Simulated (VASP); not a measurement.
Write the native input for VASP 6.6.1 that does the following.

| Item | Value |
| --- | --- |
| Task | single point |
| Functional | PBE |
| Potentials or basis | VASP PAW PBE potentials, release 64 (Zn, O_h) |
| Cutoff | 1340 eV |
| k mesh | 12 × 12 × 4 |
| Occupations | gaussian, width 0.01 eV |
| Spin | no spin polarisation |
| Dipole correction | no |
| Further INCAR settings | ALGO = Normal; EDIFF = 1e-06; NBANDS = 26 |

The structure of ZnO lies in POSCAR:

```
ZnO
1.0
    3.2275018932      0.0000000000      0.0000000000
   -1.6137459802      2.7950936591      0.0000000000
    0.0000000000      0.0000000000      5.1707712963
Zn O
2 2
Direct
    0.3333333333      0.6666666667      0.5000000000
    0.6666666667      0.3333333333      0.0000000000
    0.6666666667      0.3333333333      0.3790100000
    0.3333333333      0.6666666667      0.8790100000
```

The input as run:

INCAR

```
SYSTEM = ZnO
ALGO = Normal
EDIFF = 1E-6
ENCUT = 1340
GGA = PE
GGA_COMPAT = .False.
ISIF = 2
ISMEAR = 0
LASPH = .True.
LCHARG = .True.
LELF = .True.
LREAL = .False.
LVHAR = .True.
LWAVE = .False.
NBANDS = 26
NELM = 120
PREC = Accurate
SIGMA = 0.01
```

KPOINTS

```
k-points
0
Gamma
  12 12 4
  0 0 0
```

Potentials or basis: VASP PAW PBE potentials, release 64 (Zn, O_h).

Launch:

```bash
$ cat potpaw_PBE.64/Zn/POTCAR potpaw_PBE.64/O_h/POTCAR > POTCAR
$ mpirun -np 1 vasp_std > vasp.out
```

It gave:

- Pressure: 9.1 GPa
- Largest force: 0.081 eV/Å
- Band gap on the k mesh: 0.82 eV

Caveat: the cell stands under pressure.

Run time: 2.7 min on 1 thread of Intel(R) Xeon(R) Platinum 8488C (Sapphire Rapids), on a shared host, peak memory 0.46 GiB.
